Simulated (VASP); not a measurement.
# Al2Cu (Fmmm) in VASP: notebook, part 2 of 2

VASP 6.6.1. Earlier steps stand in the parts before.

## Step 3: Single point, LDA

File INCAR:

```
SYSTEM = Al2Cu
PREC = Accurate ; ENCUT = 520
EDIFF = 1E-6 ; ISMEAR = 0
SIGMA = 0.15 ; LREAL = .False.
LASPH = .True. ; NELM = 60
ALGO = Fast ; ISIF = 2
LWAVE = .False. ; LCHARG = .False.
GGA = CA ; NBANDS = 16
```

File KPOINTS:

```
regular mesh
0
Gamma
  14 14 14
  0 0 0
```

File POSCAR:

```
Al2Cu
1.0
   -1.9478369564      1.9478369564      2.7690488777
    1.9478369564     -1.9478369564      2.7690488777
    2.1082105030      2.1082105030     -2.7690488777
Al Cu
2 1
Direct
    0.7500000000      0.2500000000      0.5000000000
    0.2500000000      0.7500000000      0.5000000000
    0.5000000000      0.5000000000      0.0000000000
```

Potentials or basis: VASP PAW LDA potentials, release 64 (Al, Cu).

Started as:

```sh
cat potpaw_LDA.64/Al/POTCAR potpaw_LDA.64/Cu/POTCAR > POTCAR
mpirun -np 1 vasp_std > vasp.out
```

OUTCAR:

```text
SYSTEM = Al2Cu
   PREC = Accurate
   ENCUT = 520
   EDIFF = 1E-6
   ISMEAR = 0
   LREAL = .False.
   LASPH = .True.
   NELM = 60
   ISIF = 2
   GGA = CA

 ion  position               nearest neighbor table
   1  0.750  0.250  0.500-   3 2.46   3 2.46   3 2.46   3 2.46   2 2.75   2 2.75   2 2.77   2 2.77
                             2 2.98   2 2.98
   2  0.250  0.750  0.500-   3 2.46   3 2.46   3 2.46   3 2.46   1 2.75   1 2.75   1 2.77   1 2.77
                             1 2.98   1 2.98
   3  0.500  0.500  0.000-   2 2.46   1 2.46   1 2.46   2 2.46   1 2.46   2 2.46   2 2.46   1 2.46

  LATTYP: Found a face centered orthorhombic cell.
 ALAT       =     5.5093148821
 B/A-ratio  =     1.0052244016
 C/A-ratio  =     1.0823341739

  Lattice vectors:

 A1 = (  -2.1082105030,  -2.1082105030,   2.7690488777)
 A2 = (  -0.1603735466,  -4.0560474594,   0.0000000000)
 A3 = (   1.9478369564,  -1.9478369564,   2.7690488777)

Analysis of symmetry for initial positions (statically):
=====================================================================
 Subroutine PRICEL returns:
 Original cell was already a primitive cell.

 Routine SETGRP: Setting up the symmetry group for a
 face centered orthorhombic supercell.

 Subroutine GETGRP returns: Found  8 space group operations
 (whereof  8 operations were pure point group operations)
 out of a pool of  8 trial point group operations.

The static configuration has the point symmetry D_2h.

Analysis of symmetry for dynamics (positions and initial velocities):
=====================================================================
 Subroutine PRICEL returns:
 Original cell was already a primitive cell.

 Routine SETGRP: Setting up the symmetry group for a
 face centered orthorhombic supercell.

 Subroutine GETGRP returns: Found  8 space group operations
 (whereof  8 operations were pure point group operations)
 out of a pool of  8 trial point group operations.

The dynamic configuration has the point symmetry D_2h.

 Subroutine INISYM returns: Found  8 space group operations
 (whereof  8 operations are pure point group operations),
 and found     1 'primitive' translations

----------------------------------------------------------------------------------------

                                     Primitive cell

  volume of cell :      45.4838

  direct lattice vectors                    reciprocal lattice vectors
    -1.947836956  1.947836956  2.769048878    -0.009763514  0.246931482  0.180567416
     1.947836956 -1.947836956  2.769048878     0.246931482 -0.009763514  0.180567416
     2.108210503  2.108210503 -2.769048878     0.237167967  0.237167967  0.000000000

  length of vectors
     3.905863452  3.905863452  4.068996773     0.306063841  0.306063841  0.335406156

  position of ions in fractional coordinates (direct lattice)
     0.750000000  0.250000000  0.500000000
     0.250000000  0.750000000  0.500000000
     0.500000000  0.500000000  0.000000000

  ion indices of the primitive-cell ions
   primitive index   ion index
                 1           1
                 2           2
                 3           3

----------------------------------------------------------------------------------------

 KPOINTS: regular mesh

[... 25 lines left out ...]
  0.071429  0.000000  0.000000      8.000000
  0.142857  0.000000 -0.000000      8.000000
  0.214286 -0.000000  0.000000      8.000000
  0.285714 -0.000000  0.000000      8.000000
  0.357143  0.000000  0.000000      8.000000
[... 16 lines left out ...]
  0.214286  0.142857  0.000000      8.000000
  0.285714  0.142857  0.000000      8.000000
 [... further k-points ...]
   k-points           NKPTS =    428   k-points in BZ     NKDIM =    428   number of bands    NBANDS=     16
   number of dos      NEDOS =    301   number of ions     NIONS =      3
   total plane-waves  NPLWV =  27000
   dimension x,y,z NGX =    30 NGY =   30 NGZ =   30
   dimension x,y,z NGXF=    60 NGYF=   60 NGZF=   60
   ions per type =               2   1
   NGX,Y,Z   is equivalent  to a cutoff of  12.77, 12.77, 12.26 a.u.
   NGXF,Y,Z  is equivalent  to a cutoff of  25.54, 25.54, 24.51 a.u.
 SYSTEM =  Al2Cu
   PREC   = accura    normal or accurate (medium, high low for compatibility)
   ISTART =      0    job   : 0-new  1-cont  2-samecut
   ICHARG =      2    charge: 1-file 2-atom 10-const
   ISPIN  =      1    spin polarized calculation?
   LNONCOLLINEAR =      F non collinear calculations
   LSORBIT =      F    spin-orbit coupling
   LASPH  =      T    aspherical Exc in radial PAW
   ENCUT  =  520.0 eV  38.22 Ry    6.18 a.u.   7.26  7.26  7.57*2*pi/ulx,y,z
   NELM   =     60;   NELMIN=  2; NELMDL= -5     # of ELM steps
   EDIFF  = 0.1E-05   stopping-criterion for ELM
   LREAL  =      F    real-space projection
   EDIFFG = 0.1E-04   stopping-criterion for IOM
   NSW    =      0    number of steps for IOM
   IBRION =     -1    ionic relax: 0-MD 1-quasi-New 2-CG
   NFREE  =      0    steps in history (QN), initial steepest desc. (CG)
   ISIF   =      2    stress and relaxation
   ISYM   =      2    0-nonsym 1-usesym 2-fastsym
   POTIM  = 0.5000    time-step for ionic-motion
   TEBEG  =    0.0;   TEEND  =   0.0 temperature during run
   PSTRESS=    0.0 pullay stress
   NELECT =      17.0000    total number of electrons
   NUPDOWN=      -1.0000    fix difference up-down
   EMIN   =  10.00;   EMAX   =-10.00  energy-range for DOS
   EFERMI =   0.00;   METHOD = LEGACY
   ISMEAR =     0;   SIGMA  =   0.15  broadening in eV -4-tet -1-fermi 0-gaus
   EFERMI_NEDOS =   21; number of points for ismear=-14 and -15
   IALGO  =     68    algorithm
   IMIX   =      4    mixing-type and parameters
     AMIX     =   0.40;   BMIX     =  1.00
     AMIX_MAG =   1.60;   BMIX_MAG =  1.00
  volume/ion in A,a.u.               =      15.16       102.31
  Fermi-wavevector in a.u.,A,eV,Ry     =   1.179249  2.228457 18.920636  1.390628
  Thomas-Fermi vector in A             =   2.315563
   LORBIT       =      0    0 simple, 1 ext, 2 COOP (PROOUT), +10 PAW based schemes
   GGA     = CA    functional components
   LHFCALC =     F    Hartree Fock is set to
   AEXX    =    0.0000 exact exchange contribution
   IVDW    =     0    specifies the selected vdW correction
   LEPSILON=     F    determine dielectric tensor
   LRPA    =     F    only Hartree local field effects (RPA)
 non-spin polarized calculation
 RMM-DIIS sequential band-by-band and
 Gauss-broadening in eV      SIGMA  =   0.15
  energy-cutoff  :      520.00
  volume of cell :       45.48
 maximum number of plane-waves:      1243
 NGX is ok and might be reduce to    30

 number of electron      17.0000011 magnetization

 Free energy of the ion-electron system (eV)
  ---------------------------------------------------
  ext. energy  EPLUGINS =         0.00000000
  ---------------------------------------------------
  free energy    TOTEN  =       -13.65160115 eV

  energy without entropy =      -13.64124328  energy(sigma->0) =      -13.64642221

 E-fermi :   7.3139     XC(G=0): -10.8675

 val. band max:        7.3125932313   @ k =   0.1429   0.0000  -0.0000
 cond. band min:       7.3144600767   @ k =  -0.0714  -0.4286   0.0714
 fundamental gap:      0.0018668454
 Fermi energy:         7.3139382175

 k-point     1 :       0.0000    0.0000    0.0000
  band No.  band energies     occupation
      1      -3.1815      2.00000
      2       2.4867      2.00000
      3       2.4925      2.00000
      4       2.5626      2.00000
      5       3.0279      2.00000
      6       3.1609      2.00000
[... 433 lines left out ...]
      3       2.5829      2.00000
      4       2.7197      2.00000
      5       3.0146      2.00000
      6       3.1503      2.00000
[... 8 lines left out ...]
     15      15.2824      0.00000
     16      18.1016      0.00000

 [... further k-points ...]

------------------------ aborting loop because EDIFF is reached ----------------------------------------

  FORCE on cell =-STRESS in cart. coord.  units (eV):
  Direction    XX          YY          ZZ          XY          YZ          ZX
  --------------------------------------------------------------------------------------
  -------------------------------------------------------------------------------------
  Total       -0.0557213     -0.0557213      0.8288844     -1.0858351     -0.0000000     -0.0000000
  in kB       -1.9627930     -1.9627930     29.1976125    -38.2487514     -0.0000000     -0.0000000
  external PRESSURE =       8.4240088 kB  Pullay stress =       0.0000000 kB

 VOLUME and BASIS-vectors are now :
 -----------------------------------------------------------------------------
  energy-cutoff  :      520.00
  volume of cell :       45.48
      direct lattice vectors                 reciprocal lattice vectors
    -1.947836956  1.947836956  2.769048878    -0.009763514  0.246931482  0.180567416
     1.947836956 -1.947836956  2.769048878     0.246931482 -0.009763514  0.180567416
     2.108210503  2.108210503 -2.769048878     0.237167967  0.237167967  0.000000000

 POSITION                                       TOTAL-FORCE (eV/Angst)
 -----------------------------------------------------------------------------------
      0.08019      2.02802      1.38452        -0.000000      0.000000      0.000000
      2.02802      0.08019      1.38452         0.000000     -0.000000     -0.000000
      0.00000      0.00000      2.76905        -0.000000      0.000000      0.000000
 -----------------------------------------------------------------------------------
    total drift:                                0.000000     -0.000000      0.000000

  FREE ENERGIE OF THE ION-ELECTRON SYSTEM (eV)
  ---------------------------------------------------
  free  energy   TOTEN  =       -13.6516011465 eV

  energy  without entropy=      -13.6412432820  energy(sigma->0) =      -13.64642221
```

stdout:

```text
POSCAR found type information on POSCAR AlCu
 POSCAR found :  2 types and       3 ions
 scaLAPACK will be used
 LDA part: xc-table for (Slater(with rela. corr.)+CA(PZ))
 , standard interpolation
 POSCAR, INCAR and KPOINTS ok, starting setup
 FFT: planning ... GRIDC
 FFT: planning ... GRID_SOFT
 FFT: planning ... GRID
 WAVECAR not read
 entering main loop
```

Wall time 6.4 min (1 thread of Intel Xeon Platinum 8488C (Sapphire Rapids), shared host); peak memory 0.39 GiB.

What came out:

| Quantity | Value |
| --- | --- |
| Free energy | -13.6516 eV |
| Pressure | 0.8 GPa |
| Band gap on the k mesh | zero (an odd number of electrons rules out a gap without spin polarisation) |

Stress tensor (GPa, compression positive):
```
-0.20 -3.82  0.00
-3.82 -0.20  0.00
 0.00  0.00  2.92
```

Levels at points of the mesh, in eV from the Fermi level:
| k point | band 6 | band 7 | band 8 | band 9 | band 10 | band 11 | band 12 | band 13 |
| --- | --- | --- | --- | --- | --- | --- | --- | --- |
| (0.00, 0.00, 0.00) | -4.15 | 2.50 | 2.75 | 2.81 | 3.13 | 3.16 | 3.64 | 4.57 |
| (0.50, 0.00, 0.00) | -4.15 | -4.08 | 0.22 | 0.97 | 2.50 | 3.23 | 4.34 | 4.60 |
| (0.50, 0.50, 0.00) | -4.09 | -3.78 | -2.48 | -1.94 | 0.12 | 1.38 | 9.04 | 9.64 |
| (0.00, 0.00, 0.50) | -4.07 | -4.02 | -1.71 | -1.67 | 1.10 | 1.83 | 9.15 | 11.16 |
| (0.50, 0.50, 0.50) | -4.09 | -3.79 | -2.46 | -1.88 | 0.18 | 1.41 | 9.01 | 9.58 |

Caveat: the cell differs from its parent crystal (strain +e along x and -e along y -0.0400, strain +e along z and -e/2 along x and y -0.0233).

## Step 4: Single point, LDA

File INCAR:

```
SYSTEM = Al2Cu
PREC     = Accurate       ! precision mode
ENCUT    = 520            ! plane-wave cutoff, eV
EDIFF    = 1E-6           ! SCF threshold, eV
ISMEAR   = 0              ! smearing method
SIGMA    = 0.15           ! smearing width, eV
LREAL    = .FALSE.        ! projectors in reciprocal space
LASPH    = .TRUE.         ! aspherical terms in the spheres
NELM     = 100            ! most SCF steps
ALGO     = Fast           ! electronic algorithm
ISIF     = 2              ! what is computed and relaxed
LWAVE    = .FALSE.        ! write WAVECAR
LCHARG   = .FALSE.        ! write CHGCAR
GGA      = CA             ! functional
NBANDS   = 16             ! bands
```

File KPOINTS:

```
Automatic mesh
0
G
  14 14 14
  0 0 0
```

File POSCAR:

```
Al2Cu
1.0
   -1.9546528322      1.9546528322      2.9011648577
    1.9546528322     -1.9546528322      2.9011648577
    2.0079770364      2.0079770364     -2.9011648577
Al Cu
2 1
Direct
    0.7500000000      0.2500000000      0.5000000000
    0.2500000000      0.7500000000      0.5000000000
    0.5000000000      0.5000000000      0.0000000000
```

Started as:

```sh
cat potpaw_LDA.64/Al/POTCAR potpaw_LDA.64/Cu/POTCAR > POTCAR
mpirun -np 1 vasp_std > vasp.out
```

Run time: 5.8 min. Hardware: 1 thread of Intel Xeon Platinum 8488C (Sapphire Rapids), shared host; peak memory 0.39 GiB.

It converged, with:

| Property | Result |
| --- | --- |
| Free energy | -13.6893 eV |
| Pressure | 0.5 GPa |
| Band gap on the k mesh | zero (an odd number of electrons rules out a gap without spin polarisation) |

Stress tensor (GPa, compression positive):
```
 1.74 -1.69  0.00
-1.69  1.74  0.00
 0.00  0.00 -1.90
```

Levels at points of the mesh, in eV from the Fermi level:
```tsv
k point	band 5	band 6	band 7	band 8	band 9	band 10	band 11	band 12	band 13	band 14
(0.00, 0.00, 0.00)	-4.26	-4.19	2.75	2.76	2.92	3.07	3.12	3.31	4.53	6.39
(0.50, 0.00, 0.00)	-4.21	-4.16	-4.12	0.42	0.79	2.83	3.06	4.13	4.53	9.68
(0.50, 0.50, 0.00)	-4.26	-4.07	-3.82	-2.28	-2.12	0.14	1.38	9.17	10.45	10.76
(0.00, 0.00, 0.50)	-4.25	-4.07	-3.89	-2.19	-1.84	0.48	1.55	9.08	10.14	10.66
(0.50, 0.50, 0.50)	-4.28	-4.05	-3.97	-1.98	-1.78	0.74	1.67	9.12	10.59	11.27
```

Caveat: the cell differs from its parent crystal (strain +e along x and -e along y -0.0133, strain +e along z and -e/2 along x and y +0.0233).

## Step 5: The runs side by side

| cell | gap on the mesh (eV) | pressure (GPa) |
| --- | --- | --- |
| a = 4.060, b = 4.060, c = 4.110 Å, angles 123.5, 123.5, 83.3°, 3 atoms | none | 1.5 |
| a = 3.906, b = 3.906, c = 4.069 Å, angles 118.8, 118.8, 89.7°, 3 atoms | none | 0.8 |
| a = 4.007, b = 4.007, c = 4.060 Å, angles 121.2, 121.2, 87.2°, 3 atoms | none | 0.5 |

Alike in all rows: task single point; level LDA; potentials or basis VASP PAW LDA potentials, release 64 (Al, Cu); no spin polarisation; k mesh 14 × 14 × 14; cutoff (eV) 520; smearing gaussian 0.15 eV.

Caveats: the stress differs along the axes, from -5 to 5 GPa (at least some runs).

Absolute energies hang on the potentials; compare differences alone.
